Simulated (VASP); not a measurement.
# InSb3 (Pm-3m) in VASP: notebook

Runs on InSb3. Level: PBE. Tasks: single point, relaxation of cell and atoms.

All numbers are computed with VASP 6.6.1; they aren't measurements. Logs are shortened: lines on timing, memory, paths and dates and some standing lists are left out, and cuts for length are marked.

## 1. The cell of the first run

Symmetry: Pm-3m, No. 221, cubic system. Conventional cell: a = 5.764 Å, b = 5.764 Å, c = 5.764 Å, α = 90.00°, β = 90.00°, γ = 90.00°. In (site symmetry m-3m) has 6 Sb at 2.88 Å within 3.8 Å. Within 3.8 Å of Sb (site symmetry 4/mmm) lie 2 In at 2.88 Å.

## 2. Single point, PBE

INCAR

```
PREC = Accurate
ENCUT = 500
EDIFF = 1E-6
ISMEAR = 1
SIGMA = 0.02
LREAL = False
LASPH = True
NELM = 120
ALGO = Normal
ISIF = 2
LWAVE = False
LCHARG = False
GGA = PE
NBANDS = 22
GGA_COMPAT = False
```

KPOINTS

```
Automatic mesh
0
Gamma
  3 3 3
```

POSCAR

```
InSb3
1.0
    5.7642296235      0.0000000000      0.0000000000
    0.0000000000      5.7642296235      0.0000000000
    0.0000000000      0.0000000000      5.7642296235
In Sb
1 3
Direct
    0.0000000000      0.0000000000      0.0000000000
    0.5000000000      0.0000000000      0.0000000000
    0.0000000000      0.0000000000      0.5000000000
    0.0000000000      0.5000000000      0.0000000000
```

Potentials or basis: VASP PAW PBE potentials, release 64 (In_d, Sb).

Run with:

```bash
cat potpaw_PBE.64/In_d/POTCAR potpaw_PBE.64/Sb/POTCAR > POTCAR
mpirun -np 1 vasp_std > vasp.out
```

OUTCAR:

```text
PREC = Accurate
   ENCUT = 500
   EDIFF = 1E-6
   ISMEAR = 1
   LREAL = False
   LASPH = True
   NELM = 120
   ISIF = 2
   GGA = PE

 ion  position               nearest neighbor table
   1  0.000  0.000  0.000-   2 2.88   3 2.88   4 2.88   3 2.88   4 2.88   2 2.88
   2  0.500  0.000  0.000-   1 2.88   1 2.88
   3  0.000  0.000  0.500-   1 2.88   1 2.88
   4  0.000  0.500  0.000-   1 2.88   1 2.88

  LATTYP: Found a simple cubic cell.
 ALAT       =     5.7642296235

  Lattice vectors:

 A1 = (   5.7642296235,   0.0000000000,   0.0000000000)
 A2 = (   0.0000000000,   5.7642296235,   0.0000000000)
 A3 = (   0.0000000000,   0.0000000000,   5.7642296235)

Analysis of symmetry for initial positions (statically):
=====================================================================
 Subroutine PRICEL returns:
 Original cell was already a primitive cell.

 Routine SETGRP: Setting up the symmetry group for a
 simple cubic supercell.

 Subroutine GETGRP returns: Found 48 space group operations
 (whereof 48 operations were pure point group operations)
 out of a pool of 48 trial point group operations.

The static configuration has the point symmetry O_h .

Analysis of symmetry for dynamics (positions and initial velocities):
=====================================================================
 Subroutine PRICEL returns:
 Original cell was already a primitive cell.

 Routine SETGRP: Setting up the symmetry group for a
 simple cubic supercell.

 Subroutine GETGRP returns: Found 48 space group operations
 (whereof 48 operations were pure point group operations)
 out of a pool of 48 trial point group operations.

The dynamic configuration has the point symmetry O_h .

 Subroutine INISYM returns: Found 48 space group operations
 (whereof 48 operations are pure point group operations),
 and found     1 'primitive' translations

----------------------------------------------------------------------------------------

                                     Primitive cell

  volume of cell :     191.5243

  direct lattice vectors                    reciprocal lattice vectors
     5.764229624  0.000000000  0.000000000     0.173483720  0.000000000  0.000000000
     0.000000000  5.764229624  0.000000000     0.000000000  0.173483720  0.000000000
     0.000000000  0.000000000  5.764229624     0.000000000  0.000000000  0.173483720

  length of vectors
     5.764229624  5.764229624  5.764229624     0.173483720  0.173483720  0.173483720

  position of ions in fractional coordinates (direct lattice)
     0.000000000  0.000000000  0.000000000
     0.500000000  0.000000000  0.000000000
     0.000000000  0.000000000  0.500000000
     0.000000000  0.500000000  0.000000000

  ion indices of the primitive-cell ions
   primitive index   ion index
                 1           1
                 2           2
                 3           3
                 4           4

----------------------------------------------------------------------------------------

 KPOINTS: Automatic mesh

Automatic generation of k-mesh.
 Grid dimensions read from file:
 generate k-points for:    3    3    3

 Generating k-lattice:

  Cartesian coordinates                     Fractional coordinates (reciprocal lattice)
     0.057827907  0.000000000  0.000000000     0.333333333  0.000000000  0.000000000
     0.000000000  0.057827907  0.000000000     0.000000000  0.333333333  0.000000000
     0.000000000  0.000000000  0.057827907     0.000000000  0.000000000  0.333333333

  Length of vectors
     0.057827907  0.057827907  0.057827907

  Shift w.r.t. Gamma in fractional coordinates (k-lattice)
     0.000000000  0.000000000  0.000000000

 Subroutine IBZKPT returns following result:
 ===========================================

 Found      4 irreducible k-points:

 Following reciprocal coordinates:
            Coordinates               Weight
  0.000000  0.000000  0.000000      1.000000
  0.333333  0.000000  0.000000      6.000000
  0.333333  0.333333  0.000000     12.000000
  0.333333  0.333333  0.333333      8.000000
   k-points           NKPTS =      4   k-points in BZ     NKDIM =      4   number of bands    NBANDS=     22
   number of dos      NEDOS =    301   number of ions     NIONS =      4
   total plane-waves  NPLWV =  74088
   dimension x,y,z NGX =    42 NGY =   42 NGZ =   42
   dimension x,y,z NGXF=    84 NGYF=   84 NGZF=   84
   ions per type =               1   3
   NGX,Y,Z   is equivalent  to a cutoff of  12.11, 12.11, 12.11 a.u.
   NGXF,Y,Z  is equivalent  to a cutoff of  24.23, 24.23, 24.23 a.u.
 SYSTEM =  unknown system
   PREC   = accura    normal or accurate (medium, high low for compatibility)
   ISTART =      0    job   : 0-new  1-cont  2-samecut
   ICHARG =      2    charge: 1-file 2-atom 10-const
   ISPIN  =      1    spin polarized calculation?
   LNONCOLLINEAR =      F non collinear calculations
   LSORBIT =      F    spin-orbit coupling
   LASPH  =      T    aspherical Exc in radial PAW
   ENCUT  =  500.0 eV  36.75 Ry    6.06 a.u.  10.51 10.51 10.51*2*pi/ulx,y,z
   NELM   =    120;   NELMIN=  2; NELMDL= -5     # of ELM steps
   EDIFF  = 0.1E-05   stopping-criterion for ELM
   LREAL  =      F    real-space projection
   EDIFFG = 0.1E-04   stopping-criterion for IOM
   NSW    =      0    number of steps for IOM
   IBRION =     -1    ionic relax: 0-MD 1-quasi-New 2-CG
   NFREE  =      0    steps in history (QN), initial steepest desc. (CG)
   ISIF   =      2    stress and relaxation
   ISYM   =      2    0-nonsym 1-usesym 2-fastsym
   POTIM  = 0.5000    time-step for ionic-motion
   TEBEG  =    0.0;   TEEND  =   0.0 temperature during run
   PSTRESS=    0.0 pullay stress
   NELECT =      28.0000    total number of electrons
   NUPDOWN=      -1.0000    fix difference up-down
   EMIN   =  10.00;   EMAX   =-10.00  energy-range for DOS
   EFERMI =   0.00;   METHOD = LEGACY
   ISMEAR =     1;   SIGMA  =   0.02  broadening in eV -4-tet -1-fermi 0-gaus
   EFERMI_NEDOS =   21; number of points for ismear=-14 and -15
   IALGO  =     38    algorithm
   IMIX   =      4    mixing-type and parameters
     AMIX     =   0.40;   BMIX     =  1.00
     AMIX_MAG =   1.60;   BMIX_MAG =  1.00
  volume/ion in A,a.u.               =      47.88       323.12
  Fermi-wavevector in a.u.,A,eV,Ry     =   0.862421  1.629740 10.119616  0.743771
  Thomas-Fermi vector in A             =   1.980221
   LORBIT       =      0    0 simple, 1 ext, 2 COOP (PROOUT), +10 PAW based schemes
   GGA     = PE    functional components
   LHFCALC =     F    Hartree Fock is set to
   AEXX    =    0.0000 exact exchange contribution
   IVDW    =     0    specifies the selected vdW correction
   LEPSILON=     F    determine dielectric tensor
   LRPA    =     F    only Hartree local field effects (RPA)
 non-spin polarized calculation
 Methfessel and Paxton  Order N= 1 SIGMA  =   0.02
  energy-cutoff  :      500.00
  volume of cell :      191.52
 maximum number of plane-waves:      4945
 NGX is ok and might be reduce to    42

 number of electron      27.9999989 magnetization

 Free energy of the ion-electron system (eV)
  ---------------------------------------------------
  ext. energy  EPLUGINS =         0.00000000
  ---------------------------------------------------
  free energy    TOTEN  =       -10.92301910 eV

  energy without entropy =      -10.92173758  energy(sigma->0) =      -10.92259193

 E-fermi :   2.1893     XC(G=0):  -7.2671

 val. band max:        2.0696793230   @ k =   0.3333   0.3333   0.0000
 cond. band min:       2.1980126799   @ k =   0.3333   0.3333   0.0000
 fundamental gap:      0.1283333569
 Fermi energy:         2.1892805329

 k-point     1 :       0.0000    0.0000    0.0000
  band No.  band energies     occupation
      1     -12.4243      2.00000
      2     -12.4243      2.00000
      3     -12.2504      2.00000
      4     -12.2504      2.00000
      5     -12.2504      2.00000
      6      -8.0243      2.00000
      7      -5.5188      2.00000
      8      -5.5188      2.00000
      9      -1.1170      2.00000
     10      -1.1170      2.00000
     11      -1.1170      2.00000
     12       0.2457      2.00000
     13       2.5926      0.00000
     14       2.5926      0.00000
     15       2.5926      0.00000
     16       2.9832      0.00000
     17       2.9832      0.00000
     18       2.9832      0.00000
     19       6.3620      0.00000
     20       7.3664      0.00000
     21       7.3664      0.00000
     22       7.3664      0.00000

 k-point     2 :       0.3333    0.0000    0.0000
  band No.  band energies     occupation
      1     -12.4242      2.00000
      2     -12.4108      2.00000
      3     -12.2530      2.00000
      4     -12.2530      2.00000
      5     -12.2504      2.00000
      6      -7.7176      2.00000
      7      -6.2348      2.00000
      8      -5.5022      2.00000
      9      -1.4297      2.00000
     10      -0.9148      2.00000
     11      -0.9148      2.00000
     12       1.3236      2.00000
     13       2.0674      2.00000
     14       2.0674      2.00000
     15       2.2540     -0.00005
     16       2.8509      0.00000
     17       2.8509      0.00000
     18       3.5385      0.00000
     19       7.3168      0.00000
     20       7.5155      0.00000
     21       7.5900      0.00000
     22       8.8066      0.00000

 k-point     3 :       0.3333    0.3333    0.0000
  band No.  band energies     occupation
      1     -12.4176      2.00000
      2     -12.4033      2.00000
      3     -12.2557      2.00000
      4     -12.2530      2.00000
      5     -12.2530      2.00000
      6      -7.3918      2.00000
      7      -6.2916      2.00000
      8      -6.0221      2.00000
      9      -2.5412      2.00000
     10      -0.6956      2.00000
     11       0.6604      2.00000
     12       1.1192      2.00000
     13       1.8101      2.00000
     14       2.0697      2.00000
     15       2.1980      0.33336
     16       2.6356      0.00000
     17       3.5474      0.00000
     18       3.9844      0.00000
     19       7.4238      0.00000
     20       7.9089      0.00000
     21       8.0736      0.00000
     22       8.2267      0.00000

 k-point     4 :       0.3333    0.3333    0.3333
  band No.  band energies     occupation
      1     -12.4032      2.00000
      2     -12.4032      2.00000
      3     -12.2558      2.00000
      4     -12.2557      2.00000
      5     -12.2557      2.00000
      6      -7.0780      2.00000
      7      -6.2611      2.00000
      8      -6.2611      2.00000
      9      -3.8285      2.00000
     10       0.6643      2.00000
     11       0.7296      2.00000
     12       0.7296      2.00000
     13       1.7037      2.00000
     14       1.7037      2.00000
     15       3.5529      0.00000
     16       3.5807      0.00000
     17       3.5807      0.00000
     18       4.1278      0.00000
     19       6.5998      0.00000
     20       7.3472      0.00000
     21       7.3472      0.00000
     22       7.9382      0.00000

------------------------ aborting loop because EDIFF is reached ----------------------------------------

  FORCE on cell =-STRESS in cart. coord.  units (eV):
  Direction    XX          YY          ZZ          XY          YZ          ZX
  --------------------------------------------------------------------------------------
  -------------------------------------------------------------------------------------
  Total       -0.0468839     -0.0468839     -0.0468839     -0.0000000     -0.0000000     -0.0000000
  in kB       -0.3922026     -0.3922026     -0.3922026     -0.0000000     -0.0000000     -0.0000000
  external PRESSURE =      -0.3922026 kB  Pullay stress =       0.0000000 kB

 VOLUME and BASIS-vectors are now :
 -----------------------------------------------------------------------------
  energy-cutoff  :      500.00
  volume of cell :      191.52
      direct lattice vectors                 reciprocal lattice vectors
     5.764229624  0.000000000  0.000000000     0.173483720  0.000000000  0.000000000
     0.000000000  5.764229624  0.000000000     0.000000000  0.173483720  0.000000000
     0.000000000  0.000000000  5.764229624     0.000000000  0.000000000  0.173483720

 POSITION                                       TOTAL-FORCE (eV/Angst)
 -----------------------------------------------------------------------------------
      0.00000      0.00000      0.00000         0.000000      0.000000      0.000000
      2.88211      0.00000      0.00000         0.000000      0.000000      0.000000
      0.00000      0.00000      2.88211         0.000000      0.000000      0.000000
      0.00000      2.88211      0.00000         0.000000      0.000000      0.000000
 -----------------------------------------------------------------------------------
    total drift:                               -0.000000     -0.000000     -0.000000

  FREE ENERGIE OF THE ION-ELECTRON SYSTEM (eV)
  ---------------------------------------------------
  free  energy   TOTEN  =       -10.9230191000 eV

  energy  without entropy=      -10.9217375803  energy(sigma->0) =      -10.92259193
```

It took 38 s on 1 thread of Intel Xeon (Emerald Rapids), shared host; peak memory 0.25 GiB.

What came out:

```yaml
Free_energy: -10.9230 eV
Pressure: 0.0 GPa
Band_gap_on_the_k_mesh: zero (bands 14 and 15 overlap by 0.39 eV)
```

Levels at points of the mesh, in eV from the Fermi level:
```tsv
k point	band 12	band 13	band 14	band 15	band 16	band 17
(0.00, 0.00, 0.00)	-1.94	0.40	0.40	0.40	0.79	0.79
```

Caveat: the k points lie up to 0.36 Å⁻¹ apart; semilocal functionals underestimate gaps, and a narrow one can read as zero; spin-orbit coupling is left out, which moves the levels of the heavy elements.

[end of part 1 of 2]

The gap in the log of VASP goes by the Fermi energy; the results here count the filled bands.